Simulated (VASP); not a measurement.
Input of a VASP 6.6.1 run:

File INCAR:

```
ALGO = Normal
EDIFF = 1E-7
ENCUT = 520
GGA = PS
ISIF = 2
ISMEAR = 0
LASPH = T
LCHARG = T
LELF = T
LREAL = Auto
LVHAR = T
LWAVE = F
NBANDS = 36
NELM = 80
PREC = Accurate
SIGMA = 0.05
```

File KPOINTS:

```
k-points
0
Gamma
  5 4 1
```

File POSCAR:

```
Be18HC
1.0
    4.5800000000      0.0000000000      0.0000000000
    3.4350000000      5.9495950000      0.0000000000
    0.0000000000      0.0000000000     16.5884300000
Be C H
18 1 1
Direct
    0.0000000000      0.0000000000      0.0602829804
    0.5000000000      0.0000000000      0.0602829804
    0.0000000420      0.3333332773      0.0602829804
    0.5000000420      0.3333332773      0.0602829804
   -0.0000000420      0.6666667227      0.0602829804
    0.4999999580      0.6666667227      0.0602829804
   -0.1822270713      0.2176867501      0.1773244364
    0.3088139353      0.2335464851      0.1744348923
   -0.1940775329      0.5667289958      0.1750907711
    0.3215912637      0.5447493485      0.1691227560
   -0.1812401497      0.8841018590      0.1774275203
    0.3114551002      0.8736537529      0.1661584610
    0.1063744197     -0.0040543936      0.2807158966
    0.5570603946      0.0364315554      0.2996372773
    0.0112512365      0.3280932568      0.2905758411
    0.4852215779      0.3467651159      0.2816493785
   -0.0047716328      0.6551802266      0.2854587806
    0.4842621593      0.6384120264      0.2886041657
    0.5813934551      0.8202855825      0.2485133313
    1.0625944760      0.8337162446      0.3368800423
```

Potentials or basis: VASP PAW PBE potentials, release 64 (Be, C, H).

Run with:

```bash
$ cat potpaw_PBE.64/Be/POTCAR potpaw_PBE.64/C/POTCAR potpaw_PBE.64/H/POTCAR > POTCAR
$ mpirun -np 1 vasp_std > vasp.out
```

**Question.** Estimate the band gap on the k mesh.

**Answer.** Zero (an odd number of electrons rules out a gap without spin polarisation).

**Question.** Estimate the largest force.

**Answer.** 0.581 eV/Å.

Forces in eV/Å, atoms in the order of the input:
```
Be  -0.270  0.055 -0.115
Be  -0.010  0.041 -0.020
Be  -0.153  0.038  0.102
Be  -0.167 -0.339 -0.069
Be  -0.124 -0.097  0.163
Be  -0.202 -0.098  0.006
Be   0.065 -0.038 -0.033
Be   0.058  0.081  0.001
Be  -0.136 -0.002 -0.008
Be   0.077  0.039 -0.054
Be   0.167  0.029  0.002
Be  -0.014 -0.238 -0.053
Be   0.003 -0.021  0.042
Be   0.092  0.279 -0.123
Be   0.071  0.063  0.042
Be   0.066 -0.057  0.029
Be   0.183  0.169  0.001
Be  -0.181 -0.298  0.051
C    0.380  0.438  0.037
H    0.094 -0.045 -0.001
```

Caveat: there is no dipole correction, which matters where the two faces differ; the PAW data sets were made with another functional, which shifts forces and pressure a little.

Timing: a run of the PBEsol single point behind this (20 atoms in its input) took 4.9 min of wall time on one MPI rank of Intel Xeon 6975P-C (Granite Rapids). The host was shared with other jobs.
